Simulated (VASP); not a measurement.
**Hg3Pt: single point with LDA**

Hg3Pt:

```xyz
4
Lattice="4.3442 0.0000 0.0000 0.0000 4.3442 0.0000 0.0000 0.0000 4.3442" Properties=species:S:1:pos:R:3 pbc="T T T"
Hg    0.0111    2.1964    2.1429
Hg    2.1465   -0.0116    2.1634
Hg    2.1957    2.1566    0.0457
Pt   -0.0094    0.0028   -0.0080
```

| Quantity | Value |
| --- | --- |
| Program | VASP 6.6.1 |
| Task | single point |
| Functional | LDA |
| Potentials or basis | VASP PAW LDA potentials, release 64 (Hg, Pt) |
| Cutoff | 500 eV |
| k mesh | 3 × 3 × 3 |
| Occupations | methfessel-paxton, width 0.1 eV |
| Spin | no spin polarisation |
| Dipole correction | no |
| Further INCAR settings | ALGO = Normal; EDIFF = 1e-06; NBANDS = 31 |

The pressure is -9.4 GPa and the largest force is 0.189 eV/Å. The band gap on the k mesh is zero (bands 23 and 24 overlap by 1.67 eV).

Forces on the atoms (eV/Å):
```
Hg  -0.024 -0.034  0.123
Hg   0.028  0.045  0.118
Hg   0.016 -0.026 -0.186
Pt  -0.020  0.015 -0.055
```

Levels at points of the mesh, in eV from the Fermi level:
```tsv
k point	band 20	band 21	band 22	band 23	band 24	band 25	band 26	band 27
(0.00, 0.00, 0.00)	-0.94	-0.94	0.26	0.27	0.28	2.49	2.50	3.66
```

It took 16 s on 1 thread of Intel Xeon 8481C, on a shared host, peak memory 0.17 GiB.

Caveat: the k points lie up to 0.48 Å⁻¹ apart, too coarse for converged energies and pressures of a metal; spin-orbit coupling is left out, which moves the levels of the heavy elements.
